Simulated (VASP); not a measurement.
# SnO2 (R-3m) in VASP: notebook

Runs on SnO2. Level: r2SCAN. Tasks: single point.

Program: VASP 6.6.1. These are calculated values, not measurements. Logs are shortened: lines on timing, memory, paths and dates and some standing lists are left out, and cuts for length are marked.

## 1. The cell of the first run

Symmetry: R-3m, No. 166, trigonal system. Conventional cell: a = 3.313 Å, b = 3.313 Å, c = 14.753 Å, α = 90.00°, β = 90.00°, γ = 120.00°. Within 2.9 Å of Sn (site symmetry -3m) lie 6 O at 2.18 Å. O (site symmetry 3m) has 3 Sn at 2.18 Å and 3 O at 2.83 Å within 2.9 Å.

## 2. Single point, r2SCAN

Contents of POSCAR:

```
SnO2
1.0
    1.6565498395      0.9564094906      4.9177261137
   -1.6565498395      0.9564094906      4.9177261137
    0.0000000000     -1.9128189812      4.9177261137
Sn O
1 2
Direct
    0.5000000000      0.5000000000      0.5000000000
    0.2371700000      0.2371700000      0.2371700000
    0.7628300000      0.7628300000      0.7628300000
```

Contents of INCAR.step1:

```
SYSTEM = SnO2
PREC = Accurate
ENCUT = 520
ISMEAR = 0
SIGMA = 0.01
LREAL = .False.
LASPH = .True.
NELM = 80
NBANDS = 20
GGA = PE
ALGO = Normal
EDIFF = 1E-4
LWAVE = .True.
LCHARG = .False.
```

Contents of INCAR.step2:

```
SYSTEM = SnO2
PREC = Accurate
ENCUT = 520
EDIFF = 1E-7
ISMEAR = 0
SIGMA = 0.01
LREAL = .False.
LASPH = .True.
NELM = 80
ALGO = Normal
ISIF = 2
LWAVE = .False.
LCHARG = .False.
METAGGA = R2SCAN
LMIXTAU = .True.
NBANDS = 20
ISTART = 1
```

Contents of KPOINTS:

```
regular mesh
0
Gamma
  8 8 8
  0 0 0
```

Potentials or basis: VASP PAW PBE potentials, release 64 (Sn_d, O).

On the command line:

```console
> cat potpaw_PBE.64/Sn_d/POTCAR potpaw_PBE.64/O/POTCAR > POTCAR
> cp INCAR.step1 INCAR
> mpirun -np 1 vasp_std > vasp.out
> cp INCAR.step2 INCAR
> mpirun -np 1 vasp_std > vasp.out
```

OUTCAR:

```text
SYSTEM = SnO2
   PREC = Accurate
   ENCUT = 520
   EDIFF = 1E-7
   ISMEAR = 0
   LREAL = .False.
   LASPH = .True.
   NELM = 80
   ISIF = 2
   METAGGA = R2SCAN
   ISTART = 1

 ion  position               nearest neighbor table
   1  0.500  0.500  0.500-   2 2.18   3 2.18   2 2.18   2 2.18   3 2.18   3 2.18
   2  0.237  0.237  0.237-   1 2.18   1 2.18   1 2.18
   3  0.763  0.763  0.763-   1 2.18   1 2.18   1 2.18

  LATTYP: Found a trigonal (rhomboedric) cell.
 ALAT       =     5.2766378134
 COS(alpha) =     0.8028828377

  Lattice vectors:

 A1 = (   1.6565498395,   0.9564094906,   4.9177261137)
 A2 = (  -1.6565498395,   0.9564094906,   4.9177261137)
 A3 = (   0.0000000000,  -1.9128189812,   4.9177261137)

Analysis of symmetry for initial positions (statically):
=====================================================================
 Subroutine PRICEL returns:
 Original cell was already a primitive cell.

 Routine SETGRP: Setting up the symmetry group for a
 trigonal (rhombohedral) supercell.

 Subroutine GETGRP returns: Found 12 space group operations
 (whereof 12 operations were pure point group operations)
 out of a pool of 12 trial point group operations.

The static configuration has the point symmetry D_3d.

Analysis of symmetry for dynamics (positions and initial velocities):
=====================================================================
 Subroutine PRICEL returns:
 Original cell was already a primitive cell.

 Routine SETGRP: Setting up the symmetry group for a
 trigonal (rhombohedral) supercell.

 Subroutine GETGRP returns: Found 12 space group operations
 (whereof 12 operations were pure point group operations)
 out of a pool of 12 trial point group operations.

The dynamic configuration has the point symmetry D_3d.

 Subroutine INISYM returns: Found 12 space group operations
 (whereof 12 operations are pure point group operations),
 and found     1 'primitive' translations

----------------------------------------------------------------------------------------

                                     Primitive cell

  volume of cell :      46.7481

  direct lattice vectors                    reciprocal lattice vectors
     1.656549840  0.956409491  4.917726114     0.301832150  0.174262874  0.067782004
    -1.656549840  0.956409491  4.917726114    -0.301832150  0.174262874  0.067782004
     0.000000000 -1.912818981  4.917726114     0.000000000 -0.348525748  0.067782004
[... 78 lines left out ...]
   ISTART =      1    job   : 0-new  1-cont  2-samecut
   ICHARG =      0    charge: 1-file 2-atom 10-const
   ISPIN  =      1    spin polarized calculation?
   LNONCOLLINEAR =      F non collinear calculations
   LSORBIT =      F    spin-orbit coupling
   LASPH  =      T    aspherical Exc in radial PAW
   ENCUT  =  520.0 eV  38.22 Ry    6.18 a.u.   9.81  9.81  9.81*2*pi/ulx,y,z
   NELM   =     80;   NELMIN=  2; NELMDL=  0     # of ELM steps
   EDIFF  = 0.1E-06   stopping-criterion for ELM
   LREAL  =      F    real-space projection
   EDIFFG = 0.1E-05   stopping-criterion for IOM
   NSW    =      0    number of steps for IOM
   IBRION =     -1    ionic relax: 0-MD 1-quasi-New 2-CG
   NFREE  =      0    steps in history (QN), initial steepest desc. (CG)
   ISIF   =      2    stress and relaxation
   ISYM   =      2    0-nonsym 1-usesym 2-fastsym
   POTIM  = 0.5000    time-step for ionic-motion
   TEBEG  =    0.0;   TEEND  =   0.0 temperature during run
   PSTRESS=    0.0 pullay stress
   NELECT =      26.0000    total number of electrons
   NUPDOWN=      -1.0000    fix difference up-down
   EMIN   =  10.00;   EMAX   =-10.00  energy-range for DOS
   EFERMI =   0.00;   METHOD = LEGACY
   ISMEAR =     0;   SIGMA  =   0.01  broadening in eV -4-tet -1-fermi 0-gaus
   EFERMI_NEDOS =   21; number of points for ismear=-14 and -15
   IALGO  =     38    algorithm
   IMIX   =      4    mixing-type and parameters
     AMIX     =   0.40;   BMIX     =  1.00
     AMIX_MAG =   1.60;   BMIX_MAG =  1.00
  volume/ion in A,a.u.               =      15.58       105.16
  Fermi-wavevector in a.u.,A,eV,Ry     =   1.346309  2.544154 24.661197  1.812547
  Thomas-Fermi vector in A             =   2.474151
   LORBIT       =      0    0 simple, 1 ext, 2 COOP (PROOUT), +10 PAW based schemes
   METAGGA = R2SCAN    functional components
   LHFCALC =     F    Hartree Fock is set to
   AEXX    =    0.0000 exact exchange contribution
   IVDW    =     0    specifies the selected vdW correction
   LEPSILON=     F    determine dielectric tensor
   LRPA    =     F    only Hartree local field effects (RPA)
 non-spin polarized calculation
 Gauss-broadening in eV      SIGMA  =   0.01
  energy-cutoff  :      520.00
  volume of cell :       46.75
 maximum number of plane-waves:      1278
   NGX = 19   NGY = 19   NGZ = 19

 number of electron      25.9999992 magnetization

 Free energy of the ion-electron system (eV)
  ---------------------------------------------------
  ext. energy  EPLUGINS =         0.00000000
  ---------------------------------------------------
  free energy    TOTEN  =       -41.40853344 eV

  energy without entropy =      -41.40853344  energy(sigma->0) =      -41.40853344

 E-fermi :   2.3549     XC(G=0): -10.3135

 val. band max:        2.2207939190   @ k =  -0.1250   0.1250   0.0000
 cond. band min:       4.1662970791   @ k =   0.0000   0.0000   0.0000
 fundamental gap:      1.9455031601
 Fermi energy:         2.3548666655

 k-point     1 :       0.0000    0.0000    0.0000
  band No.  band energies     occupation
      1     -18.3906      2.00000
      2     -18.2453      2.00000
      3     -18.2453      2.00000
      4     -18.1003      2.00000
      5     -18.1003      2.00000
      6     -16.2488      2.00000
[... 541 lines left out ...]
     19      15.8389      0.00000
     20      18.7791      0.00000

 [... further k-points ...]
[... 5 lines left out ...]
  --------------------------------------------------------------------------------------
  -------------------------------------------------------------------------------------
  Total       -4.8731263     -4.8731262     -3.0711946      0.0000000      0.0000000     -0.0000000
  in kB     -167.0145373   -167.0145355   -105.2577174      0.0000000      0.0000000     -0.0000000
  external PRESSURE =    -146.4289301 kB  Pullay stress =       0.0000000 kB

 VOLUME and BASIS-vectors are now :
 -----------------------------------------------------------------------------
  energy-cutoff  :      520.00
  volume of cell :       46.75
      direct lattice vectors                 reciprocal lattice vectors
     1.656549840  0.956409491  4.917726114     0.301832150  0.174262874  0.067782004
    -1.656549840  0.956409491  4.917726114    -0.301832150  0.174262874  0.067782004
     0.000000000 -1.912818981  4.917726114     0.000000000 -0.348525748  0.067782004

 POSITION                                       TOTAL-FORCE (eV/Angst)
 -----------------------------------------------------------------------------------
      0.00000      0.00000      7.37659         0.000000     -0.000000     -0.000000
      0.00000      0.00000      3.49901        -0.000000      0.000000     -1.222326
      0.00000      0.00000     11.25417        -0.000000     -0.000000      1.222326
 -----------------------------------------------------------------------------------
    total drift:                                0.000000      0.000000      0.000000

  FREE ENERGIE OF THE ION-ELECTRON SYSTEM (eV)
  ---------------------------------------------------
  free  energy   TOTEN  =       -41.4085334406 eV

  energy  without entropy=      -41.4085334406  energy(sigma->0) =      -41.40853344
```

OUTCAR.step1:

```text
SYSTEM = SnO2
   PREC = Accurate
   ENCUT = 520
   ISMEAR = 0
   LREAL = .False.
   LASPH = .True.
   NELM = 80
[... 776 lines left out ...]
      0.00000      0.00000      7.37659        -0.000000      0.000000      0.000000
      0.00000      0.00000      3.49901         0.000000      0.000000     -0.744823
      0.00000      0.00000     11.25417         0.000000     -0.000000      0.744823
 -----------------------------------------------------------------------------------
    total drift:                               -0.000000      0.000000      0.000000

  FREE ENERGIE OF THE ION-ELECTRON SYSTEM (eV)
  ---------------------------------------------------
  free  energy   TOTEN  =       -18.1089007130 eV

  energy  without entropy=      -18.1089007130  energy(sigma->0) =      -18.10890071
```

Run time: 7.2 min. Hardware: 1 thread of Intel Xeon Platinum 8559C (Emerald Rapids), shared host; peak memory 0.28 GiB.

Results:

| Item | Value |
| --- | --- |
| Free energy | -41.4085 eV |
| Pressure | -14.6 GPa |
| Largest force | 1.222 eV/Å |
| Band gap on the k mesh | 1.95 eV (least direct gap 2.01 eV) |

Forces in eV/Å, atoms in the order of the input:
```
Sn   0.000  0.000  0.000
O    0.000  0.000 -1.222
O    0.000  0.000  1.222
```

Levels at points of the mesh, in eV from the valence-band top:
```
           k point  band 11  band 12  band 13  band 14  band 15  band 16
(0.00, 0.00, 0.00)    -0.90    -0.90    -0.07     1.95     6.03    11.24
(0.50, 0.00, 0.00)    -1.37    -0.59    -0.51     5.24     7.97    10.31
(0.50, 0.50, 0.00)    -1.07    -0.47    -0.04     5.01     7.22    10.91
(0.50, 0.50, 0.50)    -1.07    -0.85    -0.85     3.10     5.85    11.39
```

Caveat: the stress differs along the axes, from -17 to -11 GPa; the PAW data sets were made with another functional, which shifts forces and pressure a little; spin-orbit coupling is left out, which moves the levels of the heavy elements.

## 3. Single point, r2SCAN

This run uses another cell than the first one, of 15.95 Å³/atom.

Contents of POSCAR:

```
SnO2
1.0
    1.6692930313      0.9637667758      4.9555562627
   -1.6692930313      0.9637667758      4.9555562627
    0.0000000000     -1.9275335516      4.9555562627
Sn O
1 2
Direct
    0.5000000000      0.5000000000      0.5000000000
    0.2371700000      0.2371700000      0.2371700000
    0.7628300000      0.7628300000      0.7628300000
```

Contents of INCAR.step1:

```
PREC     = Accurate       # precision mode
ENCUT    = 520            # plane-wave cutoff, eV
ISMEAR   = 0              # smearing method
SIGMA    = 0.01           # smearing width, eV
LREAL    = False          # projectors in reciprocal space
LASPH    = True           # aspherical terms in the spheres
NELM     = 60             # most SCF steps
NBANDS   = 20             # bands
GGA      = PE             # functional
ALGO     = Normal         # electronic algorithm
EDIFF    = 1E-4           # SCF threshold, eV
LWAVE    = True           # write WAVECAR
LCHARG   = False          # write CHGCAR
```

Contents of INCAR.step2:

```
PREC     = Accurate       # precision mode
ENCUT    = 520            # plane-wave cutoff, eV
EDIFF    = 1E-7           # SCF threshold, eV
ISMEAR   = 0              # smearing method
SIGMA    = 0.01           # smearing width, eV
LREAL    = False          # projectors in reciprocal space
LASPH    = True           # aspherical terms in the spheres
NELM     = 60             # most SCF steps
ALGO     = Normal         # electronic algorithm
ISIF     = 2              # what is computed and relaxed
LWAVE    = False          # write WAVECAR
LCHARG   = False          # write CHGCAR
METAGGA  = R2SCAN         # meta-GGA
LMIXTAU  = True         
NBANDS   = 20             # bands
ISTART   = 1
```

Contents of KPOINTS:

```
regular mesh
0
Gamma
  8 8 8
```

Potentials or basis: VASP PAW PBE potentials, release 64 (Sn_d, O).

On the command line:

```console
> cat potpaw_PBE.64/Sn_d/POTCAR potpaw_PBE.64/O/POTCAR > POTCAR
> cp INCAR.step1 INCAR
> mpirun -np 1 vasp_std > vasp.out
> cp INCAR.step2 INCAR
> mpirun -np 1 vasp_std > vasp.out
```

OUTCAR:

```text
PREC = Accurate
   ENCUT = 520
   EDIFF = 1E-7
   ISMEAR = 0
   LREAL = False
   LASPH = True
   NELM = 60
   ISIF = 2
   METAGGA = R2SCAN
   ISTART = 1

 ion  position               nearest neighbor table
   1  0.500  0.500  0.500-   2 2.19   3 2.19   2 2.19   2 2.19   3 2.19   3 2.19
   2  0.237  0.237  0.237-   1 2.19   1 2.19   1 2.19
   3  0.763  0.763  0.763-   1 2.19   1 2.19   1 2.19

  LATTYP: Found a trigonal (rhomboedric) cell.
 ALAT       =     5.3172289301
 COS(alpha) =     0.8028828377

  Lattice vectors:

 A1 = (   1.6692930313,   0.9637667758,   4.9555562627)
 A2 = (  -1.6692930313,   0.9637667758,   4.9555562627)
 A3 = (   0.0000000000,  -1.9275335516,   4.9555562627)

Analysis of symmetry for initial positions (statically):
=====================================================================
 Subroutine PRICEL returns:
 Original cell was already a primitive cell.

 Routine SETGRP: Setting up the symmetry group for a
 trigonal (rhombohedral) supercell.

[... 157 lines left out ...]

 number of electron      25.9999996 magnetization

 Free energy of the ion-electron system (eV)
  ---------------------------------------------------
  ext. energy  EPLUGINS =         0.00000000
  ---------------------------------------------------
  free energy    TOTEN  =       -41.30352990 eV

  energy without entropy =      -41.30352990  energy(sigma->0) =      -41.30352990

 E-fermi :   2.0745     XC(G=0): -10.1949

 val. band max:        2.0230425303   @ k =  -0.1250   0.1250   0.0000
 cond. band min:       3.8283617741   @ k =   0.0000   0.0000   0.0000
 fundamental gap:      1.8053192438
 Fermi energy:         2.0744542183

 k-point     1 :       0.0000    0.0000    0.0000
  band No.  band energies     occupation
      1     -18.6191      2.00000
      2     -18.4892      2.00000
      3     -18.4892      2.00000
      4     -18.3621      2.00000
      5     -18.3621      2.00000
      6     -16.3460      2.00000
[... 541 lines left out ...]
     19      15.4986      0.00000
     20      18.4091      0.00000

 [... further k-points ...]
[... 5 lines left out ...]
  --------------------------------------------------------------------------------------
  -------------------------------------------------------------------------------------
  Total       -5.7271406     -5.7271406     -3.4785336      0.0000000      0.0000000      0.0000000
  in kB     -191.8228049   -191.8228028   -116.5087638      0.0000000      0.0000000      0.0000000
  external PRESSURE =    -166.7181238 kB  Pullay stress =       0.0000000 kB

 VOLUME and BASIS-vectors are now :
 -----------------------------------------------------------------------------
  energy-cutoff  :      520.00
  volume of cell :       47.84
      direct lattice vectors                 reciprocal lattice vectors
     1.669293031  0.963766776  4.955556263     0.299527998  0.172932571  0.067264564
    -1.669293031  0.963766776  4.955556263    -0.299527998  0.172932571  0.067264564
     0.000000000 -1.927533552  4.955556263     0.000000000 -0.345865143  0.067264564

 POSITION                                       TOTAL-FORCE (eV/Angst)
 -----------------------------------------------------------------------------------
      0.00000      0.00000      7.43333        -0.000000      0.000000     -0.000000
      0.00000      0.00000      3.52593         0.000000      0.000000     -1.398874
      0.00000      0.00000     11.34074         0.000000     -0.000000      1.398874
 -----------------------------------------------------------------------------------
    total drift:                                0.000000      0.000000      0.000000

  FREE ENERGIE OF THE ION-ELECTRON SYSTEM (eV)
  ---------------------------------------------------
  free  energy   TOTEN  =       -41.3035299002 eV

  energy  without entropy=      -41.3035299002  energy(sigma->0) =      -41.30352990
```

OUTCAR.step1:

```text
PREC = Accurate
   ENCUT = 520
   ISMEAR = 0
   LREAL = False
   LASPH = True
[... 777 lines left out ...]
      0.00000      0.00000      7.43333         0.000000      0.000000     -0.000000
      0.00000      0.00000      3.52593        -0.000000      0.000000     -0.921299
      0.00000      0.00000     11.34074        -0.000000     -0.000000      0.921299
 -----------------------------------------------------------------------------------
    total drift:                               -0.000000      0.000000      0.000000

  FREE ENERGIE OF THE ION-ELECTRON SYSTEM (eV)
  ---------------------------------------------------
  free  energy   TOTEN  =       -18.0440055417 eV

  energy  without entropy=      -18.0440055417  energy(sigma->0) =      -18.04400554
```

OSZICAR.step1:

```text
N       E                     dE             d eps       ncg     rms          rms(c)
DAV:   1     0.254545124776E+03    0.25455E+03   -0.13948E+04  2732   0.183E+03
DAV:   2     0.819768425525E+01   -0.24635E+03   -0.23262E+03  2860   0.472E+02
DAV:   3    -0.200773002762E+02   -0.28275E+02   -0.27996E+02  3044   0.140E+02
DAV:   4    -0.208865196679E+02   -0.80922E+00   -0.80834E+00  2900   0.257E+01
DAV:   5    -0.209030424813E+02   -0.16523E-01   -0.16522E-01  3076   0.388E+00    0.102E+01
DAV:   6    -0.181013164240E+02    0.28017E+01   -0.12236E+01  4000   0.581E+01    0.435E+00
DAV:   7    -0.180617633641E+02    0.39553E-01   -0.73258E-01  2656   0.701E+00    0.204E+00
DAV:   8    -0.180440837713E+02    0.17680E-01   -0.87577E-02  2760   0.285E+00    0.443E-01
DAV:   9    -0.180433134924E+02    0.77028E-03   -0.11402E-02  3668   0.123E+00    0.101E-01
DAV:  10    -0.180439461572E+02   -0.63266E-03   -0.18402E-03  2732   0.388E-01    0.391E-02
DAV:  11    -0.180440055417E+02   -0.59384E-04   -0.69074E-05  2352   0.885E-02
   1 F= -.18044006E+02 E0= -.18044006E+02  d E =-.190618E-79
```

Wall time 7.3 min (1 thread of Intel Xeon Platinum 8559C (Emerald Rapids), shared host); peak memory 0.28 GiB.

What came out:

| Quantity | Value |
| --- | --- |
| Free energy | -41.3035 eV |
| Pressure | -16.7 GPa |
| Largest force | 1.399 eV/Å |
| Band gap on the k mesh | 1.81 eV (least direct gap 1.86 eV) |

Forces in eV/Å, atoms in the order of the input:
```
Sn   0.000  0.000  0.000
O    0.000  0.000 -1.399
O    0.000  0.000  1.399
```

Caveat: the stress differs along the axes, from -19 to -12 GPa; the PAW data sets were made with another functional, which shifts forces and pressure a little; spin-orbit coupling is left out, which moves the levels of the heavy elements. A k mesh can miss the band edges.
